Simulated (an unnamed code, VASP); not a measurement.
One calculation of Ta2N, two programs

```
CELL_PARAMETERS angstrom
5.30050 0.00000 0.00000
-2.65025 4.59036 0.00000
0.00000 0.00000 4.75242
ATOMIC_POSITIONS crystal
Ta 0.70279 0.70279 0.75260
Ta 0.00000 0.29721 0.75260
Ta 0.29721 0.00000 0.75260
Ta 0.29721 0.29721 0.24740
Ta 0.00000 0.70279 0.24740
Ta 0.70279 0.00000 0.24740
N 0.66667 0.33333 0.50000
N 0.33333 0.66667 0.50000
N 0.00000 0.00000 0.00000
```

Alike in both runs: task single point; functional LDA; k mesh 9 × 9 × 8; occupations gaussian, width 0.15 eV; no spin polarisation.

|  | VASP | unnamed code |
| --- | --- | --- |
| version | VASP 6.6.1 | unnamed code |
| potentials or method | VASP PAW LDA potentials, release 64 (Ta_sv_GW, N) | scalar-relativistic, plane waves, PAW |
| plane-wave cutoff (eV) | 700 | 520 |
| valence electrons in the cell | 93 | 93 |

```tsv
	VASP	unnamed code	unnamed code less VASP
gap on the k mesh at the Fermi level (eV)	none	none	-
pressure (GPa)	15.8	14.7	-1.06
traceless stress, the component that is largest in VASP (GPa)	4.62	4.59	-0.028
rms of the force components (eV/Å)	3.153	3.116	-0.0372
```

The unnamed code warns that its potentials were made for another functional, while VASP's fit it. LDA's correlation is that of Perdew and Zunger in VASP and of Perdew and Wang (1992) in the unnamed code. Atom by atom the forces differ by 0.037 eV/Å (rms over components). A gap of «none» marks a metal or a gap that the smearing closes.

Neither program's run includes spin-orbit coupling.

Run times:

|  | VASP | unnamed code |
| --- | --- | --- |
| wall time | not given | 8.1 s |
| run on | 1 core | 4 threads |
| processor | AMD EPYC 9R14 (Zen 4) | AMD EPYC 7R43 (Zen 3) |
| launch command | `mpirun -np 1 vasp_std > vasp.out` | `dft run input.yaml --threads 4 --pin off --max-ram 8192MiB --backend cpu --events-out ev --progress --plain --runs-dir out` |

Each run was timed once on a shared host, so it is rough. A run may also have computed things that aren't shown. The unnamed code was a development build.
